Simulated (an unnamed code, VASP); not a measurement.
## NiO in VASP and in the unnamed code

INCAR

```
  PREC = Accurate
  ENCUT = 1340
  EDIFF = 1E-6
  ISMEAR = -1
  SIGMA = 0.05
  LREAL = F
  LASPH = T
  NELM = 200
  ALGO = Normal
  ISIF = 2
  LWAVE = F
  LCHARG = F
  ISPIN = 2
  MAGMOM = 1 0
  LORBIT = 11
  LMAXMIX = 4
  GGA = PE
  NBANDS = 23
  GGA_COMPAT = F
```

The input KPOINTS:

```
Automatic mesh
0
Gamma
  10 10 10
```

Contents of POSCAR:

```
NiO
1.0
    0.0000000000      2.2406300000      2.2406300000
    2.2406300000      0.0000000000      2.2406300000
    2.2406300000      2.2406300000      0.0000000000
Ni O
1 1
Direct
    0.0000000000      0.0000000000      0.0000000000
    0.7500000000      0.7500000000      0.7500000000
```

input.yaml

```yaml
crystal:
  lattice:
    - [0.0, 2.24063, 2.24063]
    - [2.24063, 0.0, 2.24063]
    - [2.24063, 2.24063, 0.0]
  atoms:
    - { symbol: Ni, position: [0.0, 0.0, 0.0], spin: 1.0 }
    - { symbol: O, position: [0.75, 0.75, 0.75] }
hamiltonian:
  xc: pbe
  pseudopotentials: { kind: paw }
magnetization:
  spin_polarized: true
kpoints:
  mp_grid: { grid: [10, 10, 10] }
scf:
  occupations: { method: fermi_dirac, width: 0.05 }
output:
  forces: true
  stress: true
  eigenvalues: true
  write_density: true
  write_potential: true
  elf: true
  volumetric_format: npy
```

Alike in both runs: task single point; functional PBE; k mesh 10 × 10 × 10; occupations fermi-dirac, width 0.05 eV; collinear spin.

|  | VASP | unnamed code |
| --- | --- | --- |
| version | VASP 6.6.1 | unnamed code |
| potentials or method | VASP PAW PBE potentials, release 64 (Ni_sv_GW, O_h) | unnamed-code PAW |
| plane-wave cutoff (eV) | 1340 | 420 |
| valence electrons in the cell | 24 | 24 |

The unnamed code gave:

* gap on the k mesh at the Fermi level (eV): none
* pressure (GPa): 0.1
* net moment per atom (μB): 0.97
* size of the moment on the site where the two differ most (μB): 0.37

Question: What did VASP give for the same quantities?

Answer: gap on the k mesh at the Fermi level (eV): none; pressure (GPa): 0.5; net moment per atom (μB): 0.97; size of the moment on the site where the two differ most (μB): 0.27.

Site moments also hang on the region over which each program counts them. A gap of «none» marks a metal or a gap that the smearing closes.

How long it took:

- unnamed code: 4.8 s of wall time on 1 thread of an Intel Xeon at 2.3 GHz, started by `dft run input.yaml --threads 1 --pin off --max-ram 3584MiB --backend cpu --events-out ev --progress --plain --runs-dir out`.

Each time is that of a single run on a shared host, so it is rough. A run may also have computed things that aren't shown. The unnamed code was a development build. These times show the scale of the cost.
